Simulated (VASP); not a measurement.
Runs of VASP 6.6.1 on Hf. The structure is that of space group Im-3m (No. 229), or close to it. The cells are those of the table. This isn't the form of Hf at room conditions, which is hcp.

```csv
task,cell,cutoff (eV),gap on the mesh (eV),pressure (GPa)
electric field gradients,"a = 3.095 Å, angles 108.7, 108.7, 111.1°, 1 atom",400,none,-7.0
electric field gradients,"a = 3.116 Å, angles 109.2, 109.2, 110.0°, 1 atom",400,none,-8.6
single point,"a = 3.095 Å, angles 108.7, 108.7, 111.1°, 1 atom",500,none,(a)
single point,"a = 3.188 Å, angles 109.5°, 1 atom",500,none,-13.3
electric field gradients,"a = 3.105 Å, angles 109.5°, 1 atom",400,none,-7.8
single point,"a = 3.147 Å, angles 109.5°, 1 atom",500,none,(b)
single point,"a = 3.105 Å, angles 109.5°, 1 atom",500,none,-7.8
```

Alike in all rows: level PBEsol; potentials or basis VASP PAW PBE potentials, release 64 (Hf_pv); no spin polarisation; k mesh 14 × 14 × 14; smearing fermi-dirac 0.05 eV.

Task: Fill in the values left out.

Result: (a) -6.9; (b) -10.8.

Caveats: the cell stands under tension; the PAW data sets were made with another functional, which shifts forces and pressure a little; spin-orbit coupling is left out, which moves the levels of the heavy elements.

A k mesh can miss the band edges, and the runs leave out spin-orbit coupling on Hf.

A gap of «none» marks levels without a gap at the run's occupations.

Run times: 7 timed runs behind this took 11 to 29 s of wall time each (median 18 s), on one MPI rank of Intel Xeon (Emerald Rapids) or Intel Xeon 8481C. Launch command: `mpirun -np 1 vasp_std > vasp.out`. The hosts were shared with other jobs, which can slow a run.
